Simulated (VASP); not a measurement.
# Mo3W (P4/mmm) in VASP: notebook, part 2 of 2

VASP 6.6.1. Earlier steps stand in the parts before.

## Step 5: Single point, PBE

This run uses another cell than the first one, of 17.75 Å³/atom.

The input, INCAR:

```
SYSTEM = Mo3W
ALGO = Normal
EDIFF = 1E-6
ENCUT = 500
GGA = PE
GGA_COMPAT = .False.
ISIF = 2
ISMEAR = 0
LASPH = .True.
LCHARG = .False.
LREAL = .False.
LWAVE = .False.
NBANDS = 36
NELM = 120
PREC = Accurate
SIGMA = 0.2
```

The input, KPOINTS:

```
k-points
0
Gamma
  7 7 2
  0 0 0
```

The input, POSCAR:

```
Mo3W
1.0
    2.5977800651      0.0000000000      0.0000000000
    0.0000000000      2.5977800651      0.0000000000
    0.0000000000      0.0000000000     10.5231016279
Mo W
3 1
Direct
    0.0000000000      0.0000000000      0.2513793167
    0.0000000000      0.0000000000      0.5000000000
    0.0000000000      0.0000000000      0.7486206833
    0.0000000000      0.0000000000      0.0000000000
```

Potentials or basis: VASP PAW PBE potentials, release 64 (Mo_sv, W_sv).

Started as:

```sh
cat potpaw_PBE.64/Mo_sv/POTCAR potpaw_PBE.64/W_sv/POTCAR > POTCAR
mpirun -np 1 vasp_std > vasp.out
```

OUTCAR:

```text
SYSTEM = Mo3W
   EDIFF = 1E-6
   ENCUT = 500
   GGA = PE
   ISIF = 2
   ISMEAR = 0
   LASPH = .True.
   LREAL = .False.
   NELM = 120
   PREC = Accurate

 ion  position               nearest neighbor table
   1  0.000  0.000  0.251-   2 2.62   4 2.65
   2  0.000  0.000  0.500-   1 2.62   3 2.62
   3  0.000  0.000  0.749-   2 2.62   4 2.65
   4  0.000  0.000  0.000-   1 2.65   3 2.65

  LATTYP: Found a simple tetragonal cell.
 ALAT       =     2.5977800651
 C/A-ratio  =     4.0508054432

  Lattice vectors:

 A1 = (   2.5977800651,   0.0000000000,   0.0000000000)
 A2 = (   0.0000000000,   2.5977800651,   0.0000000000)
 A3 = (   0.0000000000,   0.0000000000,  10.5231016279)

Analysis of symmetry for initial positions (statically):
=====================================================================
 Subroutine PRICEL returns:
 Original cell was already a primitive cell.

 Routine SETGRP: Setting up the symmetry group for a
 simple tetragonal supercell.

 Subroutine GETGRP returns: Found 16 space group operations
 (whereof 16 operations were pure point group operations)
 out of a pool of 16 trial point group operations.

The static configuration has the point symmetry D_4h.

Analysis of symmetry for dynamics (positions and initial velocities):
=====================================================================
 Subroutine PRICEL returns:
 Original cell was already a primitive cell.

 Routine SETGRP: Setting up the symmetry group for a
 simple tetragonal supercell.

 Subroutine GETGRP returns: Found 16 space group operations
 (whereof 16 operations were pure point group operations)
 out of a pool of 16 trial point group operations.

The dynamic configuration has the point symmetry D_4h.

 Subroutine INISYM returns: Found 16 space group operations
[... 111 lines left out ...]
   ISMEAR =     0;   SIGMA  =   0.20  broadening in eV -4-tet -1-fermi 0-gaus
   EFERMI_NEDOS =   21; number of points for ismear=-14 and -15
   IALGO  =     38    algorithm
   IMIX   =      4    mixing-type and parameters
     AMIX     =   0.40;   BMIX     =  1.00
     AMIX_MAG =   1.60;   BMIX_MAG =  1.00
  volume/ion in A,a.u.               =      17.75       119.81
  Fermi-wavevector in a.u.,A,eV,Ry     =   1.512474  2.858162 31.124394  2.287578
  Thomas-Fermi vector in A             =   2.622394
   LORBIT       =      0    0 simple, 1 ext, 2 COOP (PROOUT), +10 PAW based schemes
   GGA     = PE    functional components
   LHFCALC =     F    Hartree Fock is set to
   AEXX    =    0.0000 exact exchange contribution
   IVDW    =     0    specifies the selected vdW correction
   LEPSILON=     F    determine dielectric tensor
   LRPA    =     F    only Hartree local field effects (RPA)
 non-spin polarized calculation
 Gauss-broadening in eV      SIGMA  =   0.20
  energy-cutoff  :      500.00
  volume of cell :       71.01
 maximum number of plane-waves:      1819
 NGX is ok and might be reduce to    20
   NGX =  9   NGY =  9   NGZ = 39

 number of electron      55.9999994 magnetization

 Free energy of the ion-electron system (eV)
  ---------------------------------------------------
  ext. energy  EPLUGINS =         0.00000000
  ---------------------------------------------------
  free energy    TOTEN  =       -40.64467427 eV

  energy without entropy =      -40.53419626  energy(sigma->0) =      -40.58943527

 E-fermi :  10.2858     XC(G=0): -12.6228

 val. band max:       10.2377022257   @ k =   0.2857   0.1429   0.5000
 cond. band min:      10.3342269082   @ k =   0.2857   0.1429   0.5000
 fundamental gap:      0.0965246824
 Fermi energy:        10.2857901364

 k-point     1 :       0.0000    0.0000    0.0000
  band No.  band energies     occupation
      1     -63.6626      2.00000
      2     -50.7444      2.00000
      3     -50.6940      2.00000
      4     -50.6099      2.00000
      5     -27.9943      2.00000
      6     -27.2050      2.00000
[... 769 lines left out ...]
     35      15.4138      0.00000
     36      16.0386      0.00000

------------------------ aborting loop because EDIFF is reached ----------------------------------------

  FORCE on cell =-STRESS in cart. coord.  units (eV):
  Direction    XX          YY          ZZ          XY          YZ          ZX
  --------------------------------------------------------------------------------------
  -------------------------------------------------------------------------------------
  Total        0.1095817      0.1095817      0.2728692      0.0000000      0.0000000      0.0000000
  in kB        2.4722943      2.4722943      6.1562552      0.0000000      0.0000000      0.0000000
  external PRESSURE =       3.7002813 kB  Pullay stress =       0.0000000 kB

 VOLUME and BASIS-vectors are now :
 -----------------------------------------------------------------------------
  energy-cutoff  :      500.00
  volume of cell :       71.01
      direct lattice vectors                 reciprocal lattice vectors
     2.597780065  0.000000000  0.000000000     0.384944058  0.000000000  0.000000000
     0.000000000  2.597780065  0.000000000     0.000000000  0.384944058  0.000000000
     0.000000000  0.000000000 10.523101628     0.000000000  0.000000000  0.095029017

 POSITION                                       TOTAL-FORCE (eV/Angst)
 -----------------------------------------------------------------------------------
      0.00000      0.00000      2.64529         0.000000      0.000000      0.002808
      0.00000      0.00000      5.26155         0.000000      0.000000      0.000000
      0.00000      0.00000      7.87781         0.000000      0.000000     -0.002808
      0.00000      0.00000      0.00000         0.000000      0.000000      0.000000
 -----------------------------------------------------------------------------------
    total drift:                               -0.000000      0.000000     -0.000000

  FREE ENERGIE OF THE ION-ELECTRON SYSTEM (eV)
  ---------------------------------------------------
  free  energy   TOTEN  =       -40.6446742736 eV

  energy  without entropy=      -40.5341962576  energy(sigma->0) =      -40.58943527
```

stdout:

```text
POSCAR found type information on POSCAR MoW
 POSCAR found :  2 types and       4 ions
 scaLAPACK will be used
 LDA part: xc-table for (Slater+PW92), standard interpolation
 POSCAR, INCAR and KPOINTS ok, starting setup
 FFT: planning ... GRIDC
 FFT: planning ... GRID_SOFT
 FFT: planning ... GRID
 WAVECAR not read
 entering main loop
```

Wall time 53 s (1 thread of AMD EPYC (Zen 3), shared host); peak memory 0.16 GiB.

What came out:

| Item | Value |
| --- | --- |
| Free energy | -40.6447 eV |
| Pressure | 0.4 GPa |
| Band gap on the k mesh | zero (bands 28 and 29 overlap by 1.30 eV) |

Forces on the atoms (eV/Å):
```
Mo   0.000  0.000  0.003
Mo   0.000  0.000  0.000
Mo   0.000  0.000 -0.003
W    0.000  0.000  0.000
```

Caveat: spin-orbit coupling is left out, which moves the levels of the heavy elements.

## Step 6: The runs side by side

```csv
cell,k mesh,gap on the mesh (eV),pressure (GPa)
"a = 4.477, b = 4.477, c = 3.176 Å, 4 atoms, atomic positions A",4 × 4 × 5,none,0.5
"a = 3.167, b = 3.167, c = 6.332 Å, 4 atoms, atomic positions B",6 × 6 × 3,none,0.3
"a = 4.473, b = 4.473, c = 3.180 Å, 4 atoms, atomic positions A",4 × 4 × 6,none,0.5
"a = 2.598, b = 2.598, c = 10.523 Å, 4 atoms, atomic positions C",7 × 7 × 2,none,0.4
```

Alike in all rows: task single point; level PBE; potentials or basis VASP PAW PBE potentials, release 64 (Mo_sv, W_sv); no spin polarisation; cutoff (eV) 500; smearing gaussian 0.2 eV.

Caveats: some runs use coarse meshes; spin-orbit coupling is left out, which moves the levels of the heavy elements.

Total energies depend on the potentials used, so only differences within one code and one set of settings carry meaning.

The gap in the log of VASP goes by the Fermi energy; the results here count the filled bands.